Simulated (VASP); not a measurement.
# InGa3N4 (an interface model) in VASP: single point with PBEsol

Aim: the single point of InGa3N4 (an interface model) with PBEsol.

Everything below comes from runs of VASP 6.6.1. Logs are shortened: lines on timing, memory, paths and dates and some standing lists are left out, and cuts for length are marked.

## Step 1: The cell of the first run

The cell holds layers of an interface, 32 atoms: a = 3.537 Å, b = 3.537 Å, c = 40.786 Å, α = 90.00°, β = 90.00°, γ = 120.00°.

## Step 2: Single point, PBEsol

File INCAR:

```
ALGO = Normal
EDIFF = 1E-6
ENCUT = 520
GGA = PS
GGA_COMPAT = False
ISIF = 2
ISMEAR = -1
LASPH = True
LCHARG = False
LREAL = Auto
LWAVE = False
NBANDS = 166
NELM = 120
PREC = Accurate
SIGMA = 0.05
```

File KPOINTS:

```
k-points
0
Gamma
  6 6 1
```

File POSCAR:

```
InGa3N4
1.0
    3.5369287890     -0.0000002887      0.0000000000
   -1.7684641445      3.0630703270      0.0000000000
    0.0000000000      0.0000000000     40.7860536893
Ga In N
12 4 16
Direct
    0.6666670000      0.3333330000      0.0540720000
    0.6666670000      0.3333330000      0.1739300000
    0.6666670000      0.3333330000      0.2939940000
    0.6666670000      0.3333330000      0.4140570000
    0.6666670000      0.3333330000      0.5341300000
    0.6666670000      0.3333330000      0.6542270000
    0.3333330000      0.6666670000      0.1138840000
    0.3333330000      0.6666670000      0.2339630000
    0.3333330000      0.6666670000      0.3540250000
    0.3333330000      0.6666670000      0.4740910000
    0.3333330000      0.6666670000      0.5941770000
    0.3333330000      0.6666670000      0.7142720000
    0.6666670000      0.3333330000      0.7781670000
    0.6666670000      0.3333330000      0.9180710000
    0.3333330000      0.6666670000      0.8481440000
    0.3333330000      0.6666670000      0.9880470000
    0.3333330000      0.6666670000      0.0418090000
    0.3333330000      0.6666670000      0.1618200000
    0.3333330000      0.6666670000      0.2818890000
    0.3333330000      0.6666670000      0.4019480000
    0.3333330000      0.6666670000      0.5220100000
    0.3333330000      0.6666670000      0.6420890000
    0.3333330000      0.6666670000      0.7619420000
    0.3333330000      0.6666670000      0.9014190000
    0.6666670000      0.3333330000      0.1018890000
    0.6666670000      0.3333330000      0.2218580000
    0.6666670000      0.3333330000      0.3419190000
    0.6666670000      0.3333330000      0.4619780000
    0.6666670000      0.3333330000      0.5820450000
    0.6666670000      0.3333330000      0.7021120000
    0.6666670000      0.3333330000      0.8314710000
    0.6666670000      0.3333330000      0.9713480000
```

Potentials or basis: VASP PAW PBE potentials, release 64 (Ga_d, In_d, N).

Command:

```sh
$ cat potpaw_PBE.64/Ga_d/POTCAR potpaw_PBE.64/In_d/POTCAR potpaw_PBE.64/N/POTCAR > POTCAR
$ mpirun -np 1 vasp_std > vasp.out
```

OUTCAR:

```text
EDIFF = 1E-6
   ENCUT = 520
   GGA = PS
   ISIF = 2
   ISMEAR = -1
   LASPH = True
   LREAL = Auto
   NELM = 120
   PREC = Accurate

 ion  position               nearest neighbor table
   1  0.667  0.333  0.054-  25 1.95  17 2.10  17 2.10  17 2.10  16 3.38  16 3.38  16 3.38
   2  0.667  0.333  0.174-  26 1.95  18 2.10  18 2.10  18 2.10
   3  0.667  0.333  0.294-  27 1.95  19 2.10  19 2.10  19 2.10
   4  0.667  0.333  0.414-  28 1.95  20 2.10  20 2.10  20 2.10
   5  0.667  0.333  0.534-  29 1.95  21 2.10  21 2.10  21 2.10
   6  0.667  0.333  0.654-  30 1.95  22 2.10  22 2.10  22 2.10
   7  0.333  0.667  0.114-  18 1.96  25 2.10  25 2.10  25 2.10
   8  0.333  0.667  0.234-  19 1.95  26 2.10  26 2.10  26 2.10
   9  0.333  0.667  0.354-  20 1.95  27 2.10  27 2.10  27 2.10
  10  0.333  0.667  0.474-  21 1.95  28 2.10  28 2.10  28 2.10
  11  0.333  0.667  0.594-  22 1.95  29 2.10  29 2.10  29 2.10
  12  0.333  0.667  0.714-  23 1.94  30 2.10  30 2.10  30 2.10  13 3.31  13 3.31  13 3.31
  13  0.667  0.333  0.778-  23 2.15  23 2.15  23 2.15  31 2.17  12 3.31  12 3.31  12 3.31  15 3.51
                            15 3.51  15 3.51
  14  0.667  0.333  0.918-  24 2.15  24 2.15  24 2.15  32 2.17  15 3.51  15 3.51  15 3.51  16 3.51
                            16 3.51  16 3.51
  15  0.333  0.667  0.848-  31 2.15  31 2.15  31 2.15  24 2.17  14 3.51  14 3.51  14 3.51  13 3.51
                            13 3.51  13 3.51
  16  0.333  0.667  0.988-  32 2.15  32 2.15  32 2.15  17 2.19   1 3.38   1 3.38   1 3.38  14 3.51
                            14 3.51  14 3.51
  17  0.333  0.667  0.042-   1 2.10   1 2.10   1 2.10  16 2.19
  18  0.333  0.667  0.162-   7 1.96   2 2.10   2 2.10   2 2.10
  19  0.333  0.667  0.282-   8 1.95   3 2.10   3 2.10   3 2.10
  20  0.333  0.667  0.402-   9 1.95   4 2.10   4 2.10   4 2.10
  21  0.333  0.667  0.522-  10 1.95   5 2.10   5 2.10   5 2.10
  22  0.333  0.667  0.642-  11 1.95   6 2.10   6 2.10   6 2.10
[... 8 lines left out ...]
  31  0.667  0.333  0.831-  15 2.15  15 2.15  15 2.15  13 2.17
  32  0.667  0.333  0.971-  16 2.15  16 2.15  16 2.15  14 2.17

  LATTYP: Found a hexagonal cell.
 ALAT       =     3.5369287890
 C/A-ratio  =    11.5314885095

  Lattice vectors:

 A1 = (   3.5369287890,  -0.0000002887,   0.0000000000)
 A2 = (  -1.7684641445,   3.0630703270,   0.0000000000)
 A3 = (   0.0000000000,   0.0000000000,  40.7860536893)

Analysis of symmetry for initial positions (statically):
=====================================================================
 Subroutine PRICEL returns:
 Original cell was already a primitive cell.

 Routine SETGRP: Setting up the symmetry group for a
 hexagonal supercell.

 Subroutine GETGRP returns: Found  6 space group operations
 (whereof  6 operations were pure point group operations)
 out of a pool of 24 trial point group operations.

The static configuration has the point symmetry C_3v.

Analysis of symmetry for dynamics (positions and initial velocities):
=====================================================================
 Subroutine PRICEL returns:
 Original cell was already a primitive cell.

 Routine SETGRP: Setting up the symmetry group for a
 hexagonal supercell.

 Subroutine GETGRP returns: Found  6 space group operations
 (whereof  6 operations were pure point group operations)
 out of a pool of 24 trial point group operations.

The dynamic configuration has the point symmetry C_3v.

 Subroutine INISYM returns: Found  6 space group operations
 (whereof  6 operations are pure point group operations),
 and found     1 'primitive' translations

----------------------------------------------------------------------------------------

                                     Primitive cell

  volume of cell :     441.8704

  direct lattice vectors                    reciprocal lattice vectors
     3.536928789 -0.000000289  0.000000000     0.282731179  0.163234892  0.000000000
    -1.768464145  3.063070327  0.000000000     0.000000027  0.326469829  0.000000000
     0.000000000  0.000000000 40.786053689     0.000000000  0.000000000  0.024518185

  length of vectors
     3.536928789  3.536928789 40.786053689     0.326469829  0.326469829  0.024518185

  position of ions in fractional coordinates (direct lattice)
     0.666667000  0.333333000  0.054072000
     0.666667000  0.333333000  0.173930000
     0.666667000  0.333333000  0.293994000
     0.666667000  0.333333000  0.414057000
     0.666667000  0.333333000  0.534130000
     0.666667000  0.333333000  0.654227000
[... 24 lines left out ...]
     0.666667000  0.333333000  0.831471000
     0.666667000  0.333333000  0.971348000

  ion indices of the primitive-cell ions
   primitive index   ion index
                 1           1
                 2           2
                 3           3
                 4           4
                 5           5
                 6           6
[... 24 lines left out ...]
                31          31
                32          32

----------------------------------------------------------------------------------------

 KPOINTS: k-points

Automatic generation of k-mesh.
 Grid dimensions read from file:
 generate k-points for:    6    6    1

 Generating k-lattice:

  Cartesian coordinates                     Fractional coordinates (reciprocal lattice)
     0.047121863  0.027205815  0.000000000     0.166666667 -0.000000000  0.000000000
     0.000000004  0.054411638  0.000000000     0.000000000  0.166666667  0.000000000
     0.000000000  0.000000000  0.024518185     0.000000000  0.000000000  1.000000000

  Length of vectors
     0.054411638  0.054411638  0.024518185

  Shift w.r.t. Gamma in fractional coordinates (k-lattice)
     0.000000000  0.000000000  0.000000000

 Subroutine IBZKPT returns following result:
 ===========================================

 Found      7 irreducible k-points:

 Following reciprocal coordinates:
            Coordinates               Weight
  0.000000  0.000000  0.000000      1.000000
  0.166667 -0.000000  0.000000      6.000000
  0.333333 -0.000000  0.000000      6.000000
  0.500000 -0.000000  0.000000      3.000000
  0.166667  0.166667  0.000000      6.000000
  0.333333  0.166667  0.000000     12.000000
  0.333333  0.333333  0.000000      2.000000
   k-points           NKPTS =      7   k-points in BZ     NKDIM =      7   number of bands    NBANDS=    166
   number of dos      NEDOS =    301   number of ions     NIONS =     32
   total plane-waves  NPLWV = 250880
   dimension x,y,z NGX =    28 NGY =   28 NGZ =  320
   dimension x,y,z NGXF=    56 NGYF=   56 NGZF=  640
   ions per type =              12   4  16
   NGX,Y,Z   is equivalent  to a cutoff of  13.16, 13.16, 13.04 a.u.
   NGXF,Y,Z  is equivalent  to a cutoff of  26.32, 26.32, 26.09 a.u.
 SYSTEM =  unknown system
   PREC   = accura    normal or accurate (medium, high low for compatibility)
   ISTART =      0    job   : 0-new  1-cont  2-samecut
   ICHARG =      2    charge: 1-file 2-atom 10-const
   ISPIN  =      1    spin polarized calculation?
   LNONCOLLINEAR =      F non collinear calculations
   LSORBIT =      F    spin-orbit coupling
   LASPH  =      T    aspherical Exc in radial PAW
   ENCUT  =  520.0 eV  38.22 Ry    6.18 a.u.   6.58  6.58 75.84*2*pi/ulx,y,z
   NELM   =    120;   NELMIN=  2; NELMDL= -5     # of ELM steps
   EDIFF  = 0.1E-05   stopping-criterion for ELM
   LREAL  =      T    real-space projection
   EDIFFG = 0.1E-04   stopping-criterion for IOM
   NSW    =      0    number of steps for IOM
   IBRION =     -1    ionic relax: 0-MD 1-quasi-New 2-CG
   NFREE  =      0    steps in history (QN), initial steepest desc. (CG)
   ISIF   =      2    stress and relaxation
   ISYM   =      2    0-nonsym 1-usesym 2-fastsym
   POTIM  = 0.5000    time-step for ionic-motion
   TEBEG  =    0.0;   TEEND  =   0.0 temperature during run
   PSTRESS=    0.0 pullay stress
   NELECT =     288.0000    total number of electrons
   NUPDOWN=      -1.0000    fix difference up-down
   EMIN   =  10.00;   EMAX   =-10.00  energy-range for DOS
   EFERMI =   0.00;   METHOD = LEGACY
   ISMEAR =    -1;   SIGMA  =   0.05  broadening in eV -4-tet -1-fermi 0-gaus
   EFERMI_NEDOS =   21; number of points for ismear=-14 and -15
   IALGO  =     38    algorithm
   IMIX   =      4    mixing-type and parameters
     AMIX     =   0.40;   BMIX     =  1.00
     AMIX_MAG =   1.60;   BMIX_MAG =  1.00
  volume/ion in A,a.u.               =      13.81        93.18
  Fermi-wavevector in a.u.,A,eV,Ry     =   1.419408  2.682293 27.411929  2.014720
  Thomas-Fermi vector in A             =   2.540432
   LORBIT       =      0    0 simple, 1 ext, 2 COOP (PROOUT), +10 PAW based schemes
   GGA     = PS    functional components
   LHFCALC =     F    Hartree Fock is set to
   AEXX    =    0.0000 exact exchange contribution
   IVDW    =     0    specifies the selected vdW correction
   LEPSILON=     F    determine dielectric tensor
   LRPA    =     F    only Hartree local field effects (RPA)
 non-spin polarized calculation
  energy-cutoff  :      520.00
  volume of cell :      441.87
 maximum number of plane-waves:     12067
 NGX is ok and might be reduce to    28
   NGX = 13   NGY = 13   NGZ =151

 number of electron     288.0000057 magnetization

 Free energy of the ion-electron system (eV)
  ---------------------------------------------------
  ext. energy  EPLUGINS =         0.00000000
  ---------------------------------------------------
  free energy    TOTEN  =      -197.05753810 eV

  energy without entropy =     -197.05488985  energy(sigma->0) =     -197.05621398

 E-fermi :   4.8115     XC(G=0): -11.0719

 val. band max:        4.6700145728   @ k =   0.0000   0.0000   0.0000
 cond. band min:       4.9060468498   @ k =   0.0000   0.0000   0.0000
 fundamental gap:      0.2360322770
 Fermi energy:         4.8114922186

 k-point     1 :       0.0000    0.0000    0.0000
  band No.  band energies     occupation
      1     -10.5163      2.00000
      2     -10.4044      2.00000
      3     -10.3171      2.00000
      4     -10.2394      2.00000
      5     -10.1796      2.00000
      6     -10.1433      2.00000
[... 148 lines left out ...]
    155       7.0591      0.00000
    156       7.0720      0.00000

 k-point     2 :       0.1667   -0.0000    0.0000
  band No.  band energies     occupation
      1     -10.3879      2.00000
      2     -10.2839      2.00000
      3     -10.2093      2.00000
      4     -10.1611      2.00000
      5     -10.1301      2.00000
      6     -10.1031      2.00000
[... 943 lines left out ...]
    155      10.4117      0.00000
    156      10.4205      0.00000
 [bands above 156 left out]

------------------------ aborting loop because EDIFF is reached ----------------------------------------

  FORCE on cell =-STRESS in cart. coord.  units (eV):
  Direction    XX          YY          ZZ          XY          YZ          ZX
  --------------------------------------------------------------------------------------
  -------------------------------------------------------------------------------------
  Total      -56.9143347    -56.9143347      0.1588844      0.0000000     -0.0000000      0.0000000
  in kB     -206.3655958   -206.3655958      0.5760989      0.0000000     -0.0000000      0.0000000
  external PRESSURE =    -137.3850309 kB  Pullay stress =       0.0000000 kB

 VOLUME and BASIS-vectors are now :
 -----------------------------------------------------------------------------
  energy-cutoff  :      520.00
  volume of cell :      441.87
      direct lattice vectors                 reciprocal lattice vectors
     3.536928789 -0.000000289  0.000000000     0.282731179  0.163234892  0.000000000
    -1.768464145  3.063070327  0.000000000     0.000000027  0.326469829  0.000000000
     0.000000000  0.000000000 40.786053689     0.000000000  0.000000000  0.024518185

 POSITION                                       TOTAL-FORCE (eV/Angst)
 -----------------------------------------------------------------------------------
      1.76847      1.02102      2.20538         0.000000     -0.000000      0.021891
      1.76847      1.02102      7.09392         0.000000     -0.000000      0.015116
      1.76847      1.02102     11.99086         0.000000     -0.000000      0.013604
      1.76847      1.02102     16.88775         0.000000     -0.000000      0.005752
      1.76847      1.02102     21.78505         0.000000      0.000000      0.009554
      1.76847      1.02102     26.68334        -0.000000      0.000000      0.003656
[... 24 lines left out ...]
      1.76847      1.02102     33.91242        -0.000000     -0.000000      0.002420
      1.76847      1.02102     39.61745        -0.000000      0.000000     -0.004350
 -----------------------------------------------------------------------------------
    total drift:                               -0.000001      0.000003      0.018418

  FREE ENERGIE OF THE ION-ELECTRON SYSTEM (eV)
  ---------------------------------------------------
  free  energy   TOTEN  =      -197.0575381026 eV

  energy  without entropy=     -197.0548898482  energy(sigma->0) =     -197.05621398
```

It took 23 min on 1 thread of Intel Xeon 8259CL, shared host; peak memory 0.75 GiB.

Results:

| Item | Value |
| --- | --- |
| Free energy | -197.0575 eV |
| Pressure | -13.7 GPa |
| Largest force | 0.022 eV/Å |
| Band gap on the k mesh | 0.24 eV |

Forces in eV/Å, atoms in the order of the input:
```
Ga   0.000  0.000  0.022
Ga   0.000  0.000  0.015
Ga   0.000  0.000  0.014
Ga   0.000  0.000  0.006
Ga   0.000  0.000  0.010
Ga   0.000  0.000  0.004
Ga   0.000  0.000  0.017
Ga   0.000  0.000  0.017
Ga   0.000  0.000  0.012
Ga   0.000  0.000  0.009
Ga   0.000  0.000  0.006
Ga   0.000  0.000  0.005
In   0.000  0.000 -0.014
In   0.000  0.000  0.017
In   0.000  0.000  0.022
In   0.000  0.000 -0.010
N    0.000  0.000  0.000
N    0.000  0.000 -0.019
N    0.000  0.000 -0.014
N    0.000  0.000 -0.010
N    0.000  0.000 -0.008
N    0.000  0.000 -0.006
N    0.000  0.000 -0.015
N    0.000  0.000 -0.003
N    0.000  0.000 -0.020
N    0.000  0.000 -0.016
N    0.000  0.000 -0.013
N    0.000  0.000 -0.010
N    0.000  0.000 -0.008
N    0.000  0.000 -0.006
N    0.000  0.000  0.002
N    0.000  0.000 -0.004
```

Caveat: semilocal functionals underestimate gaps, and a narrow one can read as zero; the PAW data sets were made with another functional, which shifts forces and pressure a little; spin-orbit coupling is left out, which moves the levels of the heavy elements.
